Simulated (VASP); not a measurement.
**CoSi2: single point with PBE**

The system is CoSi2.

```
Co Si
1.0
     0.00000    2.67994    2.67994
     2.67994    0.00000    2.67994
     2.67994    2.67994    0.00000
Co Si
1 2
Direct
  0.00000 0.00000 0.00000
  0.22172 0.22172 0.22172
  0.77828 0.77828 0.77828
```

This cell differs from its parent crystal: atoms displaced along a vibrational mode.

```json
{"Program": "VASP 6.6.1", "Task": "single point", "Functional": "PBE", "Potentials or basis": "VASP PAW PBE potentials, release 64 (Co, Si)", "Cutoff": "520 eV", "k mesh": "16 × 16 × 16", "Occupations": "gaussian, width 0.15 eV", "Spin": "no spin polarisation"}
```

The pressure is 12.1 GPa, the largest force is 4.059 eV/Å and the band gap on the k mesh is zero (an odd number of electrons rules out a gap without spin polarisation).

Forces on the atoms (eV/Å):
```
Co   0.000  0.000  0.000
Si   2.343  2.343  2.343
Si  -2.343 -2.343 -2.343
```

Stress tensor (GPa, compression positive):
```
12.14 15.87 15.87
15.87 12.14 15.87
15.87 15.87 12.14
```

Levels at points of the mesh, in eV from the Fermi level:
```csv
k point,band 7,band 8,band 9,band 10,band 11,band 12
"(0.00, 0.00, 0.00)",0.54,1.78,2.96,2.96,3.22,3.22
"(0.50, 0.00, 0.00)",-1.43,-1.25,1.15,2.04,2.45,3.91
"(0.50, 0.50, 0.50)",-2.09,-1.65,-1.65,3.51,3.56,3.56
"(0.50, 0.50, 0.00)",-2.03,-1.58,-1.35,1.32,2.69,8.73
```

It took 5.4 min on 1 thread of Intel(R) Xeon(R) Platinum 8375C CPU @ 2.90GHz (Ice Lake), with other jobs on the host, peak memory 0.36 GiB.

Caveat: the cell differs from its parent crystal (atoms displaced along a vibrational mode); the cell stands under pressure; the run has no spin polarisation; forces of over 1 eV/Å act on the atoms, so gaps and moduli don't describe the material at rest. Spin polarisation is off, so any magnetic state and its effect on volume and gap are missing.
